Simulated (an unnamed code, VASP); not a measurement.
**Two plane-wave programs on Ta3WN2**

```
Ta W N
1.0
     2.73583    0.00000    0.00000
     0.00000    2.73583    0.00000
     0.00000    0.00000   10.44352
Ta W N
3 1 2
Direct
  0.00000 0.00000 0.73107
  0.00000 0.00000 0.26893
  0.50000 0.50000 0.50000
  0.00000 0.00000 0.00000
  0.50000 0.50000 0.87938
  0.50000 0.50000 0.12062
```

Change from the starting cell: species swapped into the Er2Mg3Ru type (P4/mmm, No. 123).

Alike in both runs: task relaxation of cell and atoms; functional PBE; k mesh 14 × 14 × 4; occupations gaussian, width 0.1 eV; no spin polarisation.

|  | VASP | unnamed code |
| --- | --- | --- |
| version | VASP 6.6.1 | unnamed code |
| potentials or method | VASP PAW PBE potentials, release 64 (Ta_pv, W_sv, N) | scalar-relativistic, plane waves, PAW |
| plane-wave cutoff (eV) | 600 | 420 |
| valence electrons in the cell | 57 | 63 |

The unnamed code gave:

| Quantity | Value |
| --- | --- |
| gap on the k mesh at the Fermi level, each at its own relaxed structure (eV) | none |
| relaxed volume (Å³/atom) | 13.01 |
| relaxed length of the cell vector where the two differ most in proportion (Å) | 2.737 |

Task: Which values does VASP return?

Result: gap on the k mesh at the Fermi level, each at its own relaxed structure (eV): none; relaxed volume (Å³/atom): 13.04; relaxed length of the cell vector where the two differ most in proportion (Å): 2.740.

A gap of «none» marks a metal or a gap that the smearing closes. VASP's potentials hold 57 valence electrons a cell and the unnamed code's 63, so a difference there can come from the potentials and not from the codes.

Spin-orbit coupling is off throughout.

Cost of the runs:

- unnamed code: 206 s of wall time on 1 thread of an Intel Xeon at 2.5 GHz (Skylake/Cascade Lake), started by `dft run input.yaml --threads 1 --pin off --max-ram 2560MiB --backend cpu --events-out ev --progress --plain --runs-dir out`.

Each run was timed once on a shared host, so it is rough. The unnamed code's time covers its whole relaxation, of 6 steps. The unnamed code was a development build. These times show the scale of the cost.
